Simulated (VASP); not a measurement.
Mo16H3S32N: single point with PBE+D3(BJ)

The system is Mo16H3S32N, a slab with vacuum.

```xyz
52
Lattice="12.6400 0.0000 0.0000 -6.3200 10.9466 0.0000 0.0000 0.0000 18.6300" Properties=species:S:1:pos:R:3 pbc="T T T"
Mo   -0.1064   -0.0401    4.0744
Mo   -1.6864    2.6973    4.0731
Mo   -3.2663    5.4338    4.0777
Mo   -4.8465    8.1704    4.0790
Mo    3.0533   -0.0392    4.0783
Mo    1.4725    2.6966    4.0688
Mo   -0.1063    5.4337    4.0774
Mo   -1.6862    8.1707    4.0792
Mo    6.2139   -0.0394    4.0787
Mo    4.6342    2.6994    4.0817
Mo    3.0552    5.4330    4.0824
Mo    1.4738    8.1704    4.0791
Mo    9.3738   -0.0401    4.0747
Mo    7.7942    2.6971    4.0701
Mo    6.2121    5.4324    4.0831
Mo    4.6338    8.1690    4.0740
S     1.4721    0.8753    5.6380
S     1.4750    0.8696    2.5101
S    -0.1053    3.6073    5.6373
S    -0.1077    3.6122    2.5093
S    -1.6861    6.3452    5.6415
S    -1.6863    6.3473    2.5150
S    -3.2667    9.0833    5.6423
S    -3.2660    9.0824    2.5158
S     4.6336    0.8737    5.6436
S     4.6338    0.8750    2.5169
S     3.0457    3.6051    5.6375
S     3.0569    3.6115    2.5134
S     1.4733    6.3454    5.6435
S     1.4760    6.3455    2.5167
S    -0.1058    9.0831    5.6424
S    -0.1064    9.0825    2.5159
S     7.7953    0.8750    5.6383
S     7.7924    0.8700    2.5111
S     6.2203    3.6057    5.6402
S     6.2108    3.6115    2.5136
S     4.6336    6.3489    5.6441
S     4.6338    6.3425    2.5155
S     3.0555    9.0827    5.6399
S     3.0523    9.0809    2.5127
S    10.9538    0.8732    5.6367
S    10.9537    0.8718    2.5108
S     9.3731    3.6073    5.6377
S     9.3746    3.6119    2.5100
S     7.7940    6.3455    5.6439
S     7.7911    6.3452    2.5171
S     6.2118    9.0828    5.6400
S     6.2150    9.0809    2.5124
N     4.5830    4.2920    8.3972
H     3.7144    4.6918    8.7563
H     4.5072    3.2796    8.5086
H     5.3320    4.6025    9.0183
```

```json
{"Program": "VASP 6.6.1", "Task": "single point", "Functional": "PBE", "Dispersion": "D3(BJ)", "Potentials or basis": "VASP PAW PBE potentials, release 64 (Mo_sv, S, N, H)", "Cutoff": "520 eV", "k mesh": "1 × 1 × 1", "Occupations": "gaussian, width 0.03 eV", "Spin": "no spin polarisation", "Dipole correction": "no", "Further INCAR settings": "LREAL = Auto; ALGO = Normal; EDIFF = 1e-06; NBANDS = 244; NELMDL = -8"}
```

| Item | Value |
| --- | --- |
| Largest force | 0.058 eV/Å |
| Band gap on the k mesh | 2.20 eV |
| Dispersion energy per atom | -0.298 eV |

Forces on the atoms (eV/Å):
```
Mo   0.002  0.001  0.002
Mo   0.003  0.000  0.002
Mo   0.000 -0.001  0.001
Mo   0.001  0.000  0.001
Mo   0.000 -0.001  0.001
Mo  -0.001  0.000  0.006
Mo   0.000 -0.001  0.001
Mo   0.000 -0.001  0.000
Mo   0.001  0.001  0.000
Mo   0.002 -0.001 -0.001
Mo   0.000  0.001 -0.004
Mo   0.002 -0.001  0.000
Mo   0.001 -0.001  0.001
Mo  -0.003  0.000  0.001
Mo  -0.001 -0.002  0.000
Mo  -0.002  0.001  0.003
S   -0.001 -0.002 -0.017
S   -0.001 -0.003  0.013
S   -0.003  0.000 -0.017
S   -0.002 -0.001  0.013
S   -0.001  0.001 -0.014
S   -0.002  0.000  0.013
S    0.000  0.000 -0.015
S   -0.001 -0.001  0.014
S    0.001  0.000 -0.012
S    0.000  0.000  0.014
S   -0.002 -0.001 -0.017
S   -0.001 -0.002  0.014
S    0.000  0.000 -0.012
S   -0.002  0.000  0.014
S    0.000  0.001 -0.013
S   -0.001  0.000  0.012
S    0.001  0.001 -0.013
S    0.000  0.000  0.011
S    0.003  0.001 -0.015
S    0.001  0.001  0.015
S    0.002 -0.002 -0.010
S    0.002  0.000  0.014
S    0.002  0.001 -0.013
S    0.000  0.000  0.012
S   -0.001 -0.001 -0.015
S   -0.001 -0.001  0.012
S   -0.002  0.001 -0.015
S   -0.002  0.000  0.012
S    0.001 -0.001 -0.013
S    0.001  0.000  0.014
S    0.000  0.000 -0.015
S    0.001 -0.001  0.013
N   -0.011 -0.002  0.057
H   -0.003  0.010 -0.019
H    0.005 -0.004 -0.017
H    0.013  0.010 -0.021
```

Levels at points of the mesh, in eV from the valence-band top:
```
           k point  band 208  band 209  band 210  band 211  band 212  band 213  band 214  band 215  band 216  band 217
(0.00, 0.00, 0.00)     -0.48     -0.47     -0.47     -0.44      0.00      2.20      2.20      2.20      2.21      2.21
```

Wall time 66 min on 1 thread of Intel Xeon 8259CL, on a shared host, peak memory 2.1 GiB.

Caveat: the k points lie up to 0.57 Å⁻¹ apart; there is no dipole correction, which matters where the two faces differ.
